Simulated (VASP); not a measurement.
Input of a VASP 6.6.1 run:

Contents of INCAR:

```
ALGO = All
EDIFF = 1E-8
ENCUT = 550
GGA = PE
GGA_COMPAT = F
IBRION = 8
ISEARCH = 1
ISIF = 2
ISMEAR = -1
KPAR = 4
LASPH = T
LCHARG = T
LREAL = F
LWAVE = F
NELM = 300
NSW = 1
PREC = Accurate
SIGMA = 0.15
```

KPOINTS

```
k-points
0
Gamma
  12 12 14
```

File POSCAR:

```
Ti
1.0
    4.4548477787      0.0000000000      0.0000000000
   -2.2274238893      3.8580113464      0.0000000000
    0.0000000000      0.0000000000      2.7558768819
Ti
3
Direct
    0.0000000000      0.0000000000      0.0000000000
    0.3333333333      0.6666666667      0.5000000000
    0.6666666667      0.3333333333      0.5000000000
```

Potentials or basis: VASP PAW PBE potentials, release 64 (Ti_sv).

Command:

```bash
$ cat potpaw_PBE.64/Ti_sv/POTCAR > POTCAR
$ mpirun -np 4 vasp_std > vasp.out
```

Problem. Estimate the highest phonon frequency at Γ.

Solution. 234 cm⁻¹.

Phonon frequencies in cm⁻¹ (negative: imaginary):
| q point | frequencies |
| --- | --- |
| (0.000, 0.000, 0.000) | 0 0 0 131 202 202 217 217 234 |

Caveat: the cell stands under pressure or tension, which shifts response properties.

Run time: the PBE phonon run behind this took 24 min of wall time on 4 MPI ranks of Intel Xeon Platinum 8259CL (Skylake/Cascade Lake). The host was shared, so the time is rough.
